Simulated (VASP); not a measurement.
C, 2 atoms in the cell. The cell holds a slab with vacuum, 2 atoms: a = 2.470 Å, b = 2.470 Å, c = 23.868 Å, α = 90.00°, β = 90.00°, γ = 120.00°. 

| Item | Value |
| --- | --- |
| Program | VASP 6.6.1 |
| Task | single point |
| Functional | PBE |
| Potentials or basis | VASP PAW PBE potentials, release 64 (C) |
| Cutoff | 520 eV |
| k mesh | 15 × 15 × 1 |
| Occupations | gaussian, width 0.05 eV |
| Spin | no spin polarisation |
| Dipole correction | yes |
| Further INCAR settings | ALGO = Normal; EDIFF = 1e-06; NBANDS = 11; NELMDL = -8 |

Potentials or basis: VASP PAW PBE potentials, release 64 (C).

Run with:

```bash
$ cat potpaw_PBE.64/C/POTCAR > POTCAR
$ mpirun -np 1 vasp_std > vasp.out
```

Hardware: 1 thread of Intel Xeon 8481C, on a shared host.

**Question.** How long does it take, and how much memory?

**Answer.** It took 55 s on 1 thread of Intel Xeon 8481C, with other jobs on the host, peak memory 0.22 GiB. Counts: scf iterations 22, k points 27.
